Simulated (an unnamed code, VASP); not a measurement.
MnO2: VASP beside the unnamed code

```
Mn O
1.0
     2.89557    0.00000    0.00000
     0.00000    3.85429    0.00000
     0.00000    0.00000    5.82858
Mn O
2 4
Cartesian
  0.0000 0.0000 3.8776
  1.4478 1.9271 1.9510
  0.0000 1.9271 0.8388
  1.4478 0.0000 4.9897
  0.0000 1.9271 3.3865
  1.4478 0.0000 2.4421
```

Alike in both runs: functional PBE; dispersion D3(BJ); k mesh 6 × 4 × 4; occupations gaussian, width 0.1 eV; collinear spin; Hubbard terms Mn d U = 3.9 eV.

The unnamed code relaxed the structure, and its values are those at the end. VASP's run is a single point on that final structure, the one shown.

```csv
,VASP,unnamed code
version,VASP 6.6.1,unnamed code
potentials or method,"VASP PAW PBE potentials, release 64 (Mn_pv, O), cutoff 520 eV","scalar-relativistic, plane waves, PAW"
valence electrons in the cell,50,54
```

The unnamed code gave:

```
gap on the k mesh at the Fermi level (eV)                     : none
pressure (GPa)                                                : 0.0
rms of the force components (eV/Å)                            : 0.003
net moment per atom (μB)                                      : 1.00
size of the moment on the site where the two differ most (μB) : 2.83
```

Q: Estimate VASP's values.

A: gap on the k mesh at the Fermi level (eV): none; pressure (GPa): 0.2; rms of the force components (eV/Å): 0.044; net moment per atom (μB): 1.00; size of the moment on the site where the two differ most (μB): 3.29.

Site moments also hang on the region over which each program counts them. The programs project onto different local orbitals, so the same U acts differently, and such runs can settle in different states. A gap of «none» marks a metal or a gap that the smearing closes. VASP's potentials hold 50 valence electrons a cell and the unnamed code's 54, so a difference there can come from the potentials and not from the codes. The unnamed code's warnings: dispersion switch in reach, filled band counts differ across k points, relaxed geometry near dispersion switch.

The k mesh is coarse, so the values compare programs but aren't converged.

Time and hardware:

- unnamed code: 82 s of wall time on 2 threads of an Arm Neoverse V2, started by `dft run input.yaml --threads 2 --pin off --max-ram 5120MiB --backend cpu --events-out ev --progress --plain --runs-dir out`.

Each run was timed once on a shared host, so it is rough. The unnamed code's time covers its whole relaxation, of 11 steps. The unnamed code was a development build. These times show the scale of the cost.
